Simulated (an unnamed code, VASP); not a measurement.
**One calculation of ZrSe2, two programs**

Contents of INCAR:

```
SYSTEM = ZrSe2
PREC = Accurate
ENCUT = 400
EDIFF = 1E-6
ISMEAR = 0
SIGMA = 0.1
LREAL = .False.
LASPH = .True.
NELM = 120
ALGO = Normal
ISIF = 2
LWAVE = .False.
LCHARG = .False.
LDIPOL = .True.
IDIPOL = 3
DIPOL = 0.5 0.5 0.500
GGA = PE
IVDW = 12
NBANDS = 60
GGA_COMPAT = .False.
NELMDL = -8
```

File KPOINTS:

```
regular mesh
0
Gamma
  6 6 1
  0 0 0
```

POSCAR

```
ZrSe2
1.0
    3.7361353442      0.0000000000      0.0000000000
   -1.8680676721      3.2355881201      0.0000000000
    0.0000000000      0.0000000000     68.6109370448
Se Zr
8 4
Direct
    0.6666666667      0.3333333333      0.3447370825
    0.3333333333      0.6666666667      0.3913221290
    0.6666666667      0.3333333333      0.4327173453
    0.3333333333      0.6666666667      0.4793023918
    0.6666666667      0.3333333333      0.5206976082
    0.3333333333      0.6666666667      0.5672826547
    0.6666666667      0.3333333333      0.6086778710
    0.3333333333      0.6666666667      0.6552629175
    0.0000000000      0.0000000000      0.3680296057
    0.0000000000      0.0000000000      0.4560098686
    0.0000000000      0.0000000000      0.5439901314
    0.0000000000      0.0000000000      0.6319703943
```

Input for the unnamed code:

```yaml
crystal:
  lattice:
    - [3.7361353442, 0.0, 0.0]
    - [-1.8680676721, 3.2355881201, 0.0]
    - [0.0, 0.0, 68.6109370448]
  atoms:
    - { symbol: Se, position: [0.6666666667, 0.3333333333, 0.3447370825] }
    - { symbol: Zr, position: [0.0, 0.0, 0.3680296057] }
    - { symbol: Se, position: [0.3333333333, 0.6666666667, 0.391322129] }
    - { symbol: Se, position: [0.6666666667, 0.3333333333, 0.4327173453] }
    - { symbol: Zr, position: [0.0, 0.0, 0.4560098686] }
    - { symbol: Se, position: [0.3333333333, 0.6666666667, 0.4793023918] }
    - { symbol: Se, position: [0.6666666667, 0.3333333333, 0.5206976082] }
    - { symbol: Zr, position: [0.0, 0.0, 0.5439901314] }
    - { symbol: Se, position: [0.3333333333, 0.6666666667, 0.5672826547] }
    - { symbol: Se, position: [0.6666666667, 0.3333333333, 0.608677871] }
    - { symbol: Zr, position: [0.0, 0.0, 0.6319703943] }
    - { symbol: Se, position: [0.3333333333, 0.6666666667, 0.6552629175] }
  periodic: [true, true, false]
basis:
  ecutwfc: 420
kpoints:
  mp_grid: { grid: [6, 6, 1] }
hamiltonian:
  xc: pbe
  dispersion: d3bj
scf:
  occupations: { method: gaussian, width: 0.1 }
output:
  forces: true
  stress: true
  eigenvalues: true
```

Alike in both runs: task single point; functional PBE; dispersion D3(BJ); k mesh 6 × 6 × 1; occupations gaussian, width 0.1 eV; no spin polarisation.

|  | VASP | unnamed code |
| --- | --- | --- |
| version | VASP 6.6.1 | unnamed code |
| potentials or method | VASP PAW PBE potentials, release 64 (Se, Zr_sv) | scalar-relativistic, plane waves, PAW |
| plane-wave cutoff (eV) | 400 | 420 |
| valence electrons in the cell | 96 | 176 |

The unnamed code gave:

| Quantity | Value |
| --- | --- |
| gap on the k mesh at the Fermi level (eV) | 0.17 |
| least direct gap on the mesh (eV) | 1.02 |
| rms of the force components (eV/Å) | 0.010 |

Estimate VASP's values.

gap on the k mesh at the Fermi level (eV): 0.17; least direct gap on the mesh (eV): 1.01; rms of the force components (eV/Å): 0.013.

VASP's potentials hold 96 valence electrons a cell and the unnamed code's 176, so a difference there can come from the potentials and not from the codes.

Run times:

|  | unnamed code | VASP |
| --- | --- | --- |
| wall time | 7.3 s | not given |
| run on | 8 threads | 1 core |
| processor | Intel Xeon Platinum 8488C (Sapphire Rapids) | virtual AMD Turin |
| launch command | `dft run input.yaml --threads 8 --pin off --max-ram 22528MiB --backend cpu --events-out ev --progress --plain --runs-dir out` | `mpirun -np 1 vasp_std > vasp.out` |

Each time is that of a single run on a host shared with other jobs, which can slow it. A run may also have computed things that aren't shown. The unnamed code was a development build. These times show the scale of the cost.
